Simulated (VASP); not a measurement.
A run of VASP 6.6.1:

File INCAR:

```
PREC = Accurate
ENCUT = 500
EDIFF = 1E-7
ISMEAR = 0
SIGMA = 0.1
LREAL = False
LASPH = True
NELM = 200
ALGO = Normal
ISIF = 3
LWAVE = False
LCHARG = False
GGA = PE
IBRION = 2
NSW = 90
EDIFFG = -0.04
GGA_COMPAT = False
NELMIN = 4
LMAXMIX = 6
```

The input KPOINTS:

```
Automatic mesh
0
Gamma
  4 4 4
```

Contents of POSCAR:

```
HoS4
1.0
    5.0665789600      0.0000000000      0.0000000000
    0.0000000000      5.0665789600      0.0000000000
    0.0000000000      0.0000000000      5.0665789600
Ho S
1 4
Direct
    0.0000000000      0.0000000000      0.0000000000
    0.2500000000      0.2500000000      0.2500000000
    0.7500000000      0.7500000000      0.2500000000
    0.2500000000      0.7500000000      0.7500000000
    0.7500000000      0.2500000000      0.7500000000
```

Potentials or basis: VASP PAW PBE potentials, release 64 (Ho_3, S), 4f in core.

Command:

```console
$ cat potpaw_PBE.64/Ho_3/POTCAR potpaw_PBE.64/S/POTCAR > POTCAR
$ mpirun -np 1 vasp_std > vasp.out
```

Hardware: 1 thread of Intel(R) Xeon(R) Platinum 8375C CPU @ 2.90GHz (Ice Lake) (shared host).

How long does it take, and how much memory?

It took 6.2 min on 1 thread of Intel(R) Xeon(R) Platinum 8375C CPU @ 2.90GHz (Ice Lake) (shared host), peak memory 0.26 GiB. Counts: scf iterations 182, k points 10, ion steps 18.
